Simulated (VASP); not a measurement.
# HoNbSe3 (P6mm) in VASP: notebook, part 2 of 3

VASP 6.6.1.

**4. Single point, PBE**

This run uses another cell than the first one, of 29.81 Å³/atom.

File INCAR:

```
SYSTEM = HoNbSe3
  ALGO = Normal
  EDIFF = 1E-6
  ENCUT = 500
  GGA = PE
  GGA_COMPAT = .False.
  ISIF = 2
  ISMEAR = 0
  LASPH = .True.
  LCHARG = .True.
  LELF = .True.
  LMAXMIX = 6
  LREAL = .False.
  LVHAR = .True.
  LWAVE = .False.
  NBANDS = 28
  NELM = 200
  PREC = Accurate
  SIGMA = 0.1
```

File KPOINTS:

```
k-points
0
Gamma
  12 12 6
  0 0 0
```

File POSCAR:

```
HoNbSe3
1.0
    4.6960283812      0.0000000000      0.0000000000
   -2.3480141906      4.0668798750      0.0000000000
    0.0000000000      0.0000000000      7.8049332934
Ho Nb Se
1 1 3
Direct
    0.0000000000      0.0000000000      0.9302184771
    0.0000000000      0.0000000000      0.2828128601
    0.3333333333      0.6666666667      0.1697135873
    0.6666666667      0.3333333333      0.1697135873
    0.0000000000      0.0000000000      0.5933699281
```

Potentials or basis: VASP PAW PBE potentials, release 64 (Ho_3, Nb_sv, Se), 4f in core.

Run with:

```
cat potpaw_PBE.64/Ho_3/POTCAR potpaw_PBE.64/Nb_sv/POTCAR potpaw_PBE.64/Se/POTCAR > POTCAR
mpirun -np 1 vasp_std > vasp.out
```

OUTCAR:

```text
SYSTEM = HoNbSe3
   EDIFF = 1E-6
   ENCUT = 500
   GGA = PE
   ISIF = 2
   ISMEAR = 0
   LASPH = .True.
   LREAL = .False.
   NELM = 200
   PREC = Accurate

 ion  position               nearest neighbor table
   1  0.000  0.000  0.930-   5 2.63   2 2.75   4 3.29   3 3.29   3 3.29   4 3.29   4 3.29   3 3.29

   2  0.000  0.000  0.283-   5 2.42   1 2.75   4 2.85   3 2.85   3 2.85   4 2.85   4 2.85   3 2.85

   3  0.333  0.667  0.170-   4 2.71   4 2.71   4 2.71   2 2.85   2 2.85   2 2.85   1 3.29   1 3.29
                             1 3.29
   4  0.667  0.333  0.170-   3 2.71   3 2.71   3 2.71   2 2.85   2 2.85   2 2.85   1 3.29   1 3.29
                             1 3.29
   5  0.000  0.000  0.593-   2 2.42   1 2.63
[... 950 lines left out ...]
  -------------------------------------------------------------------------------------
  Total        0.0938727      0.0938727      0.2595375      0.0000000     -0.0000000      0.0000000
  in kB        1.0089943      1.0089943      2.7896481      0.0000000     -0.0000000      0.0000000
  external PRESSURE =       1.6025456 kB  Pullay stress =       0.0000000 kB

 VOLUME and BASIS-vectors are now :
 -----------------------------------------------------------------------------
  energy-cutoff  :      500.00
  volume of cell :      149.06
      direct lattice vectors                 reciprocal lattice vectors
     4.696028381  0.000000000  0.000000000     0.212945902  0.122944374  0.000000000
    -2.348014191  4.066879875  0.000000000     0.000000000  0.245888748  0.000000000
     0.000000000  0.000000000  7.804933293     0.000000000  0.000000000  0.128124093

 POSITION                                       TOTAL-FORCE (eV/Angst)
 -----------------------------------------------------------------------------------
      0.00000      0.00000      7.26029         0.000000      0.000000     -0.074643
      0.00000      0.00000      2.20734        -0.000000     -0.000000      0.047397
     -0.00000      2.71125      1.32460        -0.000000      0.000000      0.031981
      2.34801      1.35563      1.32460         0.000000     -0.000000      0.031981
      0.00000      0.00000      4.63121         0.000000     -0.000000     -0.036715
 -----------------------------------------------------------------------------------
    total drift:                               -0.000000     -0.000000      0.000749

  FREE ENERGIE OF THE ION-ELECTRON SYSTEM (eV)
  ---------------------------------------------------
  free  energy   TOTEN  =       -26.3978620018 eV

  energy  without entropy=      -26.3818733151  energy(sigma->0) =      -26.38986766
```

stdout:

```text
POSCAR found type information on POSCAR HoNbSe
 POSCAR found :  3 types and       5 ions
 scaLAPACK will be used
 LDA part: xc-table for (Slater+PW92), standard interpolation
 POSCAR, INCAR and KPOINTS ok, starting setup
 FFT: planning ... GRIDC
 FFT: planning ... GRID_SOFT
 FFT: planning ... GRID
 WAVECAR not read
 entering main loop
```

Wall time 2.8 min (1 thread of Intel Xeon 6975P-C (Granite Rapids), shared host); peak memory 0.46 GiB.

What came out:

| Property | Result |
| --- | --- |
| Free energy | -26.3979 eV |
| Pressure | 0.2 GPa |
| Largest force | 0.075 eV/Å |
| Band gap on the k mesh | zero (bands 20 and 21 overlap by 0.45 eV) |

Forces in eV/Å, atoms in the order of the input:
```
Ho   0.000  0.000 -0.075
Nb   0.000  0.000  0.047
Se   0.000  0.000  0.032
Se   0.000  0.000  0.032
Se   0.000  0.000 -0.037
```

Caveat: spin-orbit coupling is left out, which moves the levels of the heavy elements; the 4f electrons are frozen in the core, so they carry no moment and show no levels; the run has no spin polarisation.

**5. Single point, PBE, collinear spin**

File INCAR:

```
ALGO = Normal ; EDIFF = 1E-6
ENCUT = 500 ; GGA = PE
GGA_COMPAT = F ; ISIF = 2
ISMEAR = 0 ; ISPIN = 2
LASPH = T ; LCHARG = F
LMAXMIX = 6 ; LORBIT = 11
LREAL = F ; LWAVE = F
MAGMOM = 0.05 1.77 -0.03 -0.03 0.02 ; NBANDS = 32
NELM = 200 ; PREC = Accurate
SIGMA = 0.1
```

File KPOINTS:

```
k-points
0
Gamma
  6 6 2
```

File POSCAR:

```
HoNbSe3
1.0
    4.5986459900      0.0000000000      0.0000000000
   -2.2993229900      3.9825442500      0.0000000000
    0.0000000000      0.0000000000      8.4850717300
Ho Nb Se
1 1 3
Direct
    0.0000000000      0.0000000000      0.7246585800
    0.0000000000      0.0000000000      0.1713710200
    0.3333333300      0.6666666700      0.3942178500
    0.6666666700      0.3333333300      0.3942178500
    0.0000000000      0.0000000000      0.4613631400
```

Potentials or basis: VASP PAW PBE potentials, release 64 (Ho_3, Nb_sv, Se), 4f in core.

Run with:

```
cat potpaw_PBE.64/Ho_3/POTCAR potpaw_PBE.64/Nb_sv/POTCAR potpaw_PBE.64/Se/POTCAR > POTCAR
mpirun -np 1 vasp_std > vasp.out
```

OUTCAR:

```text
EDIFF = 1E-6
   ENCUT = 500
   GGA = PE
   ISIF = 2
   ISMEAR = 0
   ISPIN = 2
   LASPH = T
   LORBIT = 11
   LREAL = F
   NELM = 200
   PREC = Accurate

 ion  position               nearest neighbor table
   1  0.000  0.000  0.725-   5 2.23
   2  0.000  0.000  0.171-   5 2.46
   3  0.333  0.667  0.394-   4 2.66   4 2.66   4 2.66   5 2.72   5 2.72   5 2.72
   4  0.667  0.333  0.394-   3 2.66   3 2.66   3 2.66   5 2.72   5 2.72   5 2.72
   5  0.000  0.000  0.461-   1 2.23   2 2.46   3 2.72   4 2.72   3 2.72   4 2.72   4 2.72   3 2.72

  LATTYP: Found a hexagonal cell.
 ALAT       =     4.5986459900
 C/A-ratio  =     1.8451239231

  Lattice vectors:

 A1 = (   4.5986459900,   0.0000000000,   0.0000000000)
 A2 = (  -2.2993229900,   3.9825442500,   0.0000000000)
 A3 = (   0.0000000000,   0.0000000000,   8.4850717300)

Analysis of symmetry for initial positions (statically):
=====================================================================
 Subroutine PRICEL returns:
 Original cell was already a primitive cell.

 Routine SETGRP: Setting up the symmetry group for a
 hexagonal supercell.

 Subroutine GETGRP returns: Found 12 space group operations
 (whereof 12 operations were pure point group operations)
 out of a pool of 24 trial point group operations.

The static configuration has the point symmetry C_6v.

Analysis of symmetry for dynamics (positions and initial velocities):
=====================================================================
 Subroutine PRICEL returns:
 Original cell was already a primitive cell.

 Routine SETGRP: Setting up the symmetry group for a
 hexagonal supercell.

 Subroutine GETGRP returns: Found 12 space group operations
 (whereof 12 operations were pure point group operations)
 out of a pool of 24 trial point group operations.

The dynamic configuration has the point symmetry C_6v.

Analysis of structural, dynamic, and magnetic symmetry:
=====================================================================
 Subroutine PRICEL returns:
 Original cell was already a primitive cell.

 Routine SETGRP: Setting up the symmetry group for a
 hexagonal supercell.

 Subroutine GETGRP returns: Found 12 space group operations
 (whereof 12 operations were pure point group operations)
 out of a pool of 24 trial point group operations.

The overall configuration has the point symmetry C_6v.

 Subroutine INISYM returns: Found 12 space group operations
 (whereof 12 operations are pure point group operations),
 and found     1 'primitive' translations

----------------------------------------------------------------------------------------

                                     Primitive cell

  volume of cell :     155.3982

  direct lattice vectors                    reciprocal lattice vectors
     4.598645990  0.000000000  0.000000000     0.217455312  0.125547883  0.000000000
    -2.299322990  3.982544250  0.000000000     0.000000000  0.251095766  0.000000000
     0.000000000  0.000000000  8.485071730     0.000000000  0.000000000  0.117854042

[... 77 lines left out ...]
   NELM   =    200;   NELMIN=  2; NELMDL= -5     # of ELM steps
   EDIFF  = 0.1E-05   stopping-criterion for ELM
   LREAL  =      F    real-space projection
   EDIFFG = 0.1E-04   stopping-criterion for IOM
   NSW    =      0    number of steps for IOM
   IBRION =     -1    ionic relax: 0-MD 1-quasi-New 2-CG
   NFREE  =      0    steps in history (QN), initial steepest desc. (CG)
   ISIF   =      2    stress and relaxation
   ISYM   =      2    0-nonsym 1-usesym 2-fastsym
   POTIM  = 0.5000    time-step for ionic-motion
   TEBEG  =    0.0;   TEEND  =   0.0 temperature during run
   PSTRESS=    0.0 pullay stress
   NELECT =      40.0000    total number of electrons
   NUPDOWN=      -1.0000    fix difference up-down
   EMIN   =  10.00;   EMAX   =-10.00  energy-range for DOS
   EFERMI =   0.00;   METHOD = LEGACY
   ISMEAR =     0;   SIGMA  =   0.10  broadening in eV -4-tet -1-fermi 0-gaus
   EFERMI_NEDOS =   21; number of points for ismear=-14 and -15
   IALGO  =     38    algorithm
   IMIX   =      4    mixing-type and parameters
     AMIX     =   0.40;   BMIX     =  1.00
     AMIX_MAG =   1.60;   BMIX_MAG =  1.00
  volume/ion in A,a.u.               =      31.08       209.74
  Fermi-wavevector in a.u.,A,eV,Ry     =   1.041389  1.967939 14.755383  1.084490
  Thomas-Fermi vector in A             =   2.176007
   LORBIT       =     11    0 simple, 1 ext, 2 COOP (PROOUT), +10 PAW based schemes
   GGA     = PE    functional components
   LHFCALC =     F    Hartree Fock is set to
   AEXX    =    0.0000 exact exchange contribution
   IVDW    =     0    specifies the selected vdW correction
   LEPSILON=     F    determine dielectric tensor
   LRPA    =     F    only Hartree local field effects (RPA)
 spin polarized calculation
 Gauss-broadening in eV      SIGMA  =   0.10
  energy-cutoff  :      500.00
  volume of cell :      155.40
 maximum number of plane-waves:      3973
 NGX is ok and might be reduce to    36
   NGX = 17   NGY = 17   NGZ = 31

 number of electron      40.0000004 magnetization       0.0517927

 number of electron      40.0000004 magnetization      -0.0224316

 Free energy of the ion-electron system (eV)
  ---------------------------------------------------
  ext. energy  EPLUGINS =         0.00000000
  ---------------------------------------------------
  free energy    TOTEN  =       -17.51978967 eV

  energy without entropy =      -17.47228981  energy(sigma->0) =      -17.49603974

 E-fermi :   3.6946     XC(G=0):  -8.7782

 val. band max:        3.6921128978   @ k =   0.0000   0.0000   0.0000
 cond. band min:       3.6959236198   @ k =   0.5000  -0.0000   0.0000
 fundamental gap:      0.0038107220
 Fermi energy:         3.6945681467

 spin component 1

 k-point     1 :       0.0000    0.0000    0.0000
  band No.  band energies     occupation
      1     -52.0061      1.00000
      2     -28.0926      1.00000
      3     -28.0926      1.00000
      4     -28.0225      1.00000
      5     -21.6963      1.00000
      6     -21.3423      1.00000
[... 479 lines left out ...]
     31       7.3433      0.00000
     32       7.7594      0.00000
 Fermi energy:         3.6945681467

 spin component 2

 k-point     1 :       0.0000    0.0000    0.0000
  band No.  band energies     occupation
      1     -52.0335      1.00000
      2     -28.1620      1.00000
      3     -28.1620      1.00000
      4     -27.9781      1.00000
      5     -21.6881      1.00000
      6     -21.3469      1.00000
[... 479 lines left out ...]
     31       7.3673      0.00000
     32       7.7517      0.00000

------------------------ aborting loop because EDIFF is reached ----------------------------------------

  FORCE on cell =-STRESS in cart. coord.  units (eV):
  Direction    XX          YY          ZZ          XY          YZ          ZX
  --------------------------------------------------------------------------------------
  -------------------------------------------------------------------------------------
  Total        7.5731182      7.5731182      9.0820007      0.0000000      0.0000000      0.0000000
  in kB       78.0798936     78.0798936     93.6366804      0.0000001      0.0000000      0.0000000
  external PRESSURE =      83.2654892 kB  Pullay stress =       0.0000000 kB

 VOLUME and BASIS-vectors are now :
 -----------------------------------------------------------------------------
  energy-cutoff  :      500.00
  volume of cell :      155.40
      direct lattice vectors                 reciprocal lattice vectors
     4.598645990  0.000000000  0.000000000     0.217455312  0.125547883  0.000000000
    -2.299322990  3.982544250  0.000000000     0.000000000  0.251095766  0.000000000
     0.000000000  0.000000000  8.485071730     0.000000000  0.000000000  0.117854042

 POSITION                                       TOTAL-FORCE (eV/Angst)
 -----------------------------------------------------------------------------------
      0.00000      0.00000      6.14878         0.000000     -0.000000      6.743306
      0.00000      0.00000      1.45410         0.000000     -0.000000      1.245206
     -0.00000      2.65503      3.34497         0.000000     -0.000000     -1.969410
      2.29932      1.32751      3.34497        -0.000000      0.000000     -1.969410
      0.00000      0.00000      3.91470         0.000000     -0.000000     -4.049692
 -----------------------------------------------------------------------------------
    total drift:                               -0.000000     -0.000000     -0.000331

  FREE ENERGIE OF THE ION-ELECTRON SYSTEM (eV)
  ---------------------------------------------------
  free  energy   TOTEN  =       -17.5197896729 eV

  energy  without entropy=      -17.4722898121  energy(sigma->0) =      -17.49603974

 total charge

# of ion       s       p       d       tot
------------------------------------------
    1        0.425   6.476   1.290   8.191
    2        2.118   5.912   2.507  10.537
    3        1.552   2.109   0.094   3.755
    4        1.552   2.109   0.094   3.755
    5        1.509   2.427   0.160   4.096
--------------------------------------------------
tot          7.156  19.034   4.144  30.334

 magnetization (x)

# of ion       s       p       d       tot
------------------------------------------
    1        0.001   0.003  -0.001   0.003
    2        0.001   0.001  -0.038  -0.036
    3       -0.000   0.003  -0.000   0.003
    4       -0.000   0.003  -0.000   0.003
    5        0.001  -0.003   0.001  -0.000
--------------------------------------------------
tot          0.003   0.008  -0.038  -0.028
```

OSZICAR:

```text
N       E                     dE             d eps       ncg     rms          rms(c)
DAV:   1     0.364876688452E+03    0.36488E+03   -0.16363E+04  1800   0.107E+03
DAV:   2     0.218207199371E+02   -0.34306E+03   -0.32724E+03  2640   0.394E+02
DAV:   3    -0.167491058451E+02   -0.38570E+02   -0.36706E+02  3296   0.107E+02
[... 27 lines left out ...]
DAV:  31    -0.175197841252E+02   -0.30521E-05   -0.39586E-05  2464   0.142E-02    0.408E-03
DAV:  32    -0.175197874225E+02   -0.32973E-05   -0.10107E-04  2256   0.208E-02    0.239E-03
DAV:  33    -0.175197888098E+02   -0.13873E-05   -0.30900E-05  2840   0.134E-02    0.162E-03
DAV:  34    -0.175197894604E+02   -0.65067E-06   -0.17664E-05  2160   0.906E-03    0.157E-03
DAV:  35    -0.175197896729E+02   -0.21249E-06   -0.50286E-06  1768   0.616E-03
   1 F= -.17519790E+02 E0= -.17496040E+02  d E =-.474999E-01  mag=    -0.0222
```

stdout:

```text
POSCAR found type information on POSCAR HoNbSe
 POSCAR found :  3 types and       5 ions
 scaLAPACK will be used
 LDA part: xc-table for (Slater+PW92), standard interpolation
 POSCAR, INCAR and KPOINTS ok, starting setup
 FFT: planning ... GRIDC
 FFT: planning ... GRID_SOFT
 FFT: planning ... GRID
 WAVECAR not read
 entering main loop
```

Run time: 3.8 min. Hardware: 1 thread of Intel Xeon 6975P-C (Granite Rapids), shared host; peak memory 0.42 GiB.

What came out:

| Item | Value |
| --- | --- |
| Free energy | -17.5198 eV |
| Pressure | 8.3 GPa |
| Largest force | 6.743 eV/Å |
| Band gap on the k mesh | zero (filled and empty bands overlap) |
| Net moment | -0.02 μB per cell |
| Site moments | Ho +0.00; Nb -0.04; Se +0.00, -0.00 (each value once) μB |
| Valence electrons inside the program's atomic spheres | Ho 8.19; Nb 10.54; Se 3.75, 4.10 (each value once) |

Forces on the atoms (eV/Å):
```
Ho   0.000  0.000  6.743
Nb   0.000  0.000  1.245
Se   0.000  0.000 -1.969
Se   0.000  0.000 -1.969
Se   0.000  0.000 -4.050
```

Levels at points of the mesh, in eV from the Fermi level:
Spin up:
| k point | band 17 | band 18 | band 19 | band 20 | band 21 | band 22 | band 23 | band 24 |
| --- | --- | --- | --- | --- | --- | --- | --- | --- |
| (0.00, 0.00, 0.00) | -2.34 | -0.89 | 0.00 | 0.01 | 0.01 | 0.02 | 0.02 | 0.85 |
| (0.50, 0.00, 0.00) | -1.23 | -0.70 | -0.32 | -0.21 | 0.00 | 0.34 | 0.80 | 1.02 |
| (0.00, 0.00, 0.50) | -1.75 | -0.96 | -0.89 | -0.21 | -0.21 | -0.01 | -0.01 | 1.48 |
| (0.50, 0.00, 0.50) | -1.24 | -0.50 | -0.32 | -0.06 | -0.02 | 0.30 | 0.79 | 1.26 |
Spin down:
```csv
k point,band 17,band 18,band 19,band 20,band 21,band 22,band 23,band 24
"(0.00, 0.00, 0.00)",-2.33,-0.88,-0.08,-0.08,0.03,0.03,0.09,0.81
"(0.50, 0.00, 0.00)",-1.23,-0.67,-0.38,-0.20,0.02,0.39,0.80,0.97
"(0.00, 0.00, 0.50)",-1.76,-0.94,-0.88,-0.20,-0.20,-0.11,-0.11,1.45
"(0.50, 0.00, 0.50)",-1.24,-0.48,-0.37,-0.07,-0.04,0.31,0.79,1.20
```

Caveat: the k points lie up to 0.37 Å⁻¹ apart; the magnetic or orbital state may not be the lowest; spin-orbit coupling is left out, which moves the levels of the heavy elements; the 4f electrons are frozen in the core, so they carry no moment and show no levels; forces of over 1 eV/Å act on the atoms, so gaps and moduli don't describe the material at rest. With open d or f shells a metallic result of PBE can be an artefact of self-interaction; +U or a hybrid may open a gap.

(Part 2 of 3 ends here.)
